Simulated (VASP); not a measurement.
# Mg in VASP: single point with PBE+D3(BJ)

Aim: the single point of Mg with PBE+D3(BJ).

Everything below comes from runs of VASP 6.6.1. Logs are shortened: lines on timing, memory, paths and dates and some standing lists are left out, and cuts for length are marked.

## 1. The cell of the first run

The cell holds a slab with vacuum, 3 atoms: a = 3.091 Å, b = 3.091 Å, c = 21.991 Å, α = 90.00°, β = 90.00°, γ = 120.00°.

## 2. Single point, PBE+D3(BJ)

Contents of INCAR:

```
SYSTEM = Mg
PREC = Accurate
ENCUT = 520
EDIFF = 1E-6
ISMEAR = 1
SIGMA = 0.1
LREAL = .FALSE.
LASPH = .TRUE.
NELM = 120
ALGO = Normal
ISIF = 2
LWAVE = .FALSE.
LCHARG = .FALSE.
LDIPOL = .TRUE.
IDIPOL = 3
DIPOL = 0.5 0.5 0.438
GGA = PE
IVDW = 12
NBANDS = 10
GGA_COMPAT = .FALSE.
NELMDL = -8
```

Contents of KPOINTS:

```
regular mesh
0
G
  12 12 1
  0 0 0
```

Contents of POSCAR:

```
Mg
1.0
    3.0912747273      0.0000000000      0.0000000000
   -1.5456373637      2.6771224439      0.0000000000
    0.0000000000      0.0000000000     21.9906306521
Mg
3
Direct
    0.6666666667      0.3333333333      0.3183173830
    0.3333333333      0.6666666667      0.4385018122
    0.6666666667      0.3333333333      0.5567500062
```

Potentials or basis: VASP PAW PBE potentials, release 64 (Mg).

Command:

```bash
$ cat potpaw_PBE.64/Mg/POTCAR > POTCAR
$ mpirun -np 1 vasp_std > vasp.out
```

OUTCAR:

```text
SYSTEM = Mg
   PREC = Accurate
   ENCUT = 520
   EDIFF = 1E-6
   ISMEAR = 1
   LREAL = .FALSE.
   LASPH = .TRUE.
   NELM = 120
   ISIF = 2
   GGA = PE
   IVDW = 12
   NELMDL = -8
 IVDW          = 12

 ion  position               nearest neighbor table
   1  0.667  0.333  0.318-   2 3.19   2 3.19   2 3.19
   2  0.333  0.667  0.439-   3 3.15   3 3.15   3 3.15   1 3.19   1 3.19   1 3.19
   3  0.667  0.333  0.557-   2 3.15   2 3.15   2 3.15

  LATTYP: Found a hexagonal cell.
 ALAT       =     3.0912747273
 C/A-ratio  =     7.1137742815

  Lattice vectors:

 A1 = (   3.0912747273,   0.0000000000,   0.0000000000)
 A2 = (  -1.5456373637,   2.6771224439,   0.0000000000)
 A3 = (   0.0000000000,   0.0000000000,  21.9906306521)

Analysis of symmetry for initial positions (statically):
=====================================================================
 Subroutine PRICEL returns:
 Original cell was already a primitive cell.

 Routine SETGRP: Setting up the symmetry group for a
 hexagonal supercell.

 Subroutine GETGRP returns: Found  6 space group operations
 (whereof  6 operations were pure point group operations)
 out of a pool of 24 trial point group operations.

The static configuration has the point symmetry C_3v.

Analysis of symmetry for dynamics (positions and initial velocities):
=====================================================================
 Subroutine PRICEL returns:
 Original cell was already a primitive cell.

 Routine SETGRP: Setting up the symmetry group for a
 hexagonal supercell.

 Subroutine GETGRP returns: Found  6 space group operations
 (whereof  6 operations were pure point group operations)
 out of a pool of 24 trial point group operations.

The dynamic configuration has the point symmetry C_3v.

 Subroutine INISYM returns: Found  6 space group operations
 (whereof  6 operations are pure point group operations),
 and found     1 'primitive' translations

----------------------------------------------------------------------------------------

                                     Primitive cell

  volume of cell :     181.9883

  direct lattice vectors                    reciprocal lattice vectors
     3.091274727  0.000000000  0.000000000     0.323491145  0.186767699  0.000000000
    -1.545637364  2.677122444  0.000000000     0.000000000  0.373535399  0.000000000
     0.000000000  0.000000000 21.990630652     0.000000000  0.000000000  0.045473912

[... 93 lines left out ...]
   EFERMI =   0.00;   METHOD = LEGACY
   ISMEAR =     1;   SIGMA  =   0.10  broadening in eV -4-tet -1-fermi 0-gaus
   EFERMI_NEDOS =   21; number of points for ismear=-14 and -15
   IALGO  =     38    algorithm
   IMIX   =      4    mixing-type and parameters
     AMIX     =   0.40;   BMIX     =  1.00
     AMIX_MAG =   1.60;   BMIX_MAG =  1.00
  volume/ion in A,a.u.               =      60.66       409.37
  Fermi-wavevector in a.u.,A,eV,Ry     =   0.524941  0.991995  3.749267  0.275563
  Thomas-Fermi vector in A             =   1.544932
   LORBIT       =      0    0 simple, 1 ext, 2 COOP (PROOUT), +10 PAW based schemes
   GGA     = PE    functional components
   LHFCALC =     F    Hartree Fock is set to
   AEXX    =    0.0000 exact exchange contribution
   IVDW    =    12    specifies the selected vdW correction
   LEPSILON=     F    determine dielectric tensor
   LRPA    =     F    only Hartree local field effects (RPA)
 non-spin polarized calculation
 Methfessel and Paxton  Order N= 1 SIGMA  =   0.10
  energy-cutoff  :      520.00
  volume of cell :      181.99
 maximum number of plane-waves:      4920
 NGX is ok and might be reduce to    24

 dipolmoment           0.000000      0.000000     -0.000265 electrons x Angstroem

 number of electron       6.0000000 magnetization

 dipolmoment           0.000000      0.000000      0.000180 electrons x Angstroem

 Free energy of the ion-electron system (eV)
  ---------------------------------------------------
  ext. energy  EPLUGINS =         0.00000000
  ---------------------------------------------------
  free energy    TOTEN  =        -3.90638991 eV

  energy without entropy =       -3.90885165  energy(sigma->0) =       -3.90721049

 E-fermi :  -1.3569     XC(G=0):  -3.9278

 val. band max:       -1.4644778291   @ k =   0.3333   0.3333   0.0000
 cond. band min:      -1.3025988914   @ k =   0.5000   0.0000   0.0000
 fundamental gap:      0.1618789377
 Fermi energy:        -1.3568991475

 k-point     1 :       0.0000    0.0000    0.0000
  band No.  band energies     occupation
      1      -8.0860      2.00000
      2      -6.7803      2.00000
      3      -4.7309      2.00000
      4      -2.4461      2.00000
      5       0.1567     -0.00000
      6       1.8097      0.00000
      7       2.2729      0.00000
      8       3.4764      0.00000
      9       3.5563      0.00000
     10       5.8225      0.00000
[... 222 lines left out ...]
 k-point    19 :       0.3333    0.3333    0.0000
  band No.  band energies     occupation
      1      -1.5114      2.05121
      2      -1.4645      2.06262
      3      -1.2202     -0.06583
      4      -0.6031     -0.00000
      5      -0.3431     -0.00000
      6       0.9434      0.00000
      7       1.4669      0.00000
      8       2.4832      0.00000
      9       2.7062      0.00000
     10       3.9571      0.00000

------------------------ aborting loop because EDIFF is reached ----------------------------------------

 vacuum level on the upper side and lower side of the slab       (xc-potential included)        -0.281        -0.284

 Edisp (eV)   -0.64657

 E8    (eV) :    -0.2952

  FORCE on cell =-STRESS in cart. coord.  units (eV):
  Direction    XX          YY          ZZ          XY          YZ          ZX
  --------------------------------------------------------------------------------------
  -------------------------------------------------------------------------------------
  Total      -0.45862    -0.45862     0.33131     0.00000    -0.00000     0.00000
  in kB      -4.03761    -4.03761     2.91673     0.00000    -0.00000     0.00000
  external pressure =       -1.72 kB  Pullay stress =        0.00 kB

 VOLUME and BASIS-vectors are now :
 -----------------------------------------------------------------------------
  energy-cutoff  :      520.00
  volume of cell :      181.99
      direct lattice vectors                 reciprocal lattice vectors
     3.091274727  0.000000000  0.000000000     0.323491145  0.186767699  0.000000000
    -1.545637364  2.677122444  0.000000000     0.000000000  0.373535399  0.000000000
     0.000000000  0.000000000 21.990630652     0.000000000  0.000000000  0.045473912

 POSITION                                       TOTAL-FORCE (eV/Angst)
 -----------------------------------------------------------------------------------
      1.54564      0.89237      7.00000        -0.000000     -0.000000     -0.031191
     -0.00000      1.78475      9.64293         0.000000      0.000000     -0.066696
      1.54564      0.89237     12.24328        -0.000000     -0.000000      0.097887
 -----------------------------------------------------------------------------------
    total drift:                                0.000000     -0.000000      0.000001

  FREE ENERGIE OF THE ION-ELECTRON SYSTEM (eV)
  ---------------------------------------------------
  free  energy   TOTEN  =        -4.5529622301 eV

  energy  without entropy=       -4.5554239671  energy(sigma->0) =       -4.55378281

 vacuum level on the upper side and lower side of the slab         2.246         2.243
```

stdout:

```text
POSCAR found type information on POSCAR Mg
 POSCAR found :  1 types and       3 ions
 scaLAPACK will be used
 LDA part: xc-table for (Slater+PW92), standard interpolation
 POSCAR, INCAR and KPOINTS ok, starting setup
 FFT: planning ... GRIDC
 FFT: planning ... GRID_SOFT
 FFT: planning ... GRID
 WAVECAR not read
 entering main loop
```

Wall time 1.7 min (1 thread of Intel Xeon 8259CL, shared host); peak memory 0.3 GiB.

What came out:

```yaml
Free_energy: -4.5530 eV
Largest_force: 0.098 eV/Å
Band_gap_on_the_k_mesh: zero (bands 3 and 4 overlap by 1.36 eV)
Dispersion_energy_per_atom: -0.216 eV
```

Forces on the atoms (eV/Å):
```
Mg   0.000  0.000 -0.031
Mg   0.000  0.000 -0.067
Mg   0.000  0.000  0.098
```

The gap in the log of VASP goes by the Fermi energy; the results here count the filled bands.